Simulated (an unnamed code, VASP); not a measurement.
Cd: VASP beside the unnamed code

The input POSCAR:

```
Cd
1.0
    2.3759859175     -4.0268555085      0.0000000000
    2.3759859175      4.0268555085      0.0000000000
    0.0000000000      0.0000000000      4.7582927676
Cd
4
Direct
    0.1525000000      0.8475000000      0.0785000000
    0.6525000000      0.3475000000      0.4215000000
    0.8475000000      0.1525000000      0.9215000000
    0.3475000000      0.6525000000      0.5785000000
```

INCAR.step1

```
SYSTEM = Cd
ALGO = Normal ; EDIFF = 1E-4
ENCUT = 600 ; GGA = PE
ISMEAR = 0 ; LASPH = .True.
LCHARG = .False. ; LREAL = .False.
LWAVE = .True. ; NELM = 60
PREC = Accurate ; SIGMA = 0.1
```

The input INCAR.step2:

```
SYSTEM = Cd
ALGO = Normal ; EDIFF = 1E-7
EDIFFG = -0.04 ; ENCUT = 600
IBRION = 2 ; ISIF = 3
ISMEAR = 0 ; ISTART = 1
LASPH = .True. ; LCHARG = .False.
LMIXTAU = .True. ; LREAL = .False.
LWAVE = .False. ; METAGGA = R2SCAN
NELM = 60 ; NSW = 90
PREC = Accurate ; SIGMA = 0.1
```

KPOINTS

```
k-points
0
Gamma
  4 4 4
  0 0 0
```

Input for the unnamed code:

```yaml
crystal:
  lattice:
    - [2.3759859175, -4.0268555085, 0.0]
    - [2.3759859175, 4.0268555085, 0.0]
    - [0.0, 0.0, 4.7582927676]
  atoms:
    - { symbol: Cd, position: [0.1525, 0.8475, 0.0785] }
    - { symbol: Cd, position: [0.6525, 0.3475, 0.4215] }
    - { symbol: Cd, position: [0.8475, 0.1525, 0.9215] }
    - { symbol: Cd, position: [0.3475, 0.6525, 0.5785] }
basis:
  ecutwfc: 500
kpoints:
  mp_grid: { grid: [4, 4, 4] }
hamiltonian:
  xc: r2scan
scf:
  occupations: { method: gaussian, width: 0.1 }
  lower_state_search: "off"
output:
  forces: true
  stress: true
  eigenvalues: true
relax:
  adjacent_minimum: "off"
  f_tol: 0.04
  max_steps: 70
  cell: { stress_tol: 0.4 }
```

Alike in both runs: task relaxation of cell and atoms; functional r2SCAN; k mesh 4 × 4 × 4; occupations gaussian, width 0.1 eV; no spin polarisation.

|  | VASP | unnamed code |
| --- | --- | --- |
| version | VASP 6.6.1 | unnamed code |
| potentials or method | VASP PAW PBE potentials, release 64 (Cd) | scalar-relativistic, plane waves, PAW |
| plane-wave cutoff (eV) | 600 | 500 |
| valence electrons in the cell | 48 | 80 |

```csv
,VASP,unnamed code,unnamed code less VASP
"gap on the k mesh at the Fermi level, each at its own relaxed structure (eV)",none,none,-
relaxed volume (Å³/atom),26.51,23.50,-3.008
relaxed length of the cell vector where the two differ most in proportion (Å),4.956,4.116,-0.8402
```

VASP's potentials were made for PBE, not for r2SCAN. A gap of «none» marks a metal or a gap that the smearing closes. One of these differences is far larger than is usual between the two programs; its cause wasn't traced. VASP's potentials hold 48 valence electrons a cell and the unnamed code's 80, so a difference there can come from the potentials and not from the codes.

The k mesh is coarse, so the values compare programs but aren't converged. Noted on VASP's run: the volume moved by over 15 %.
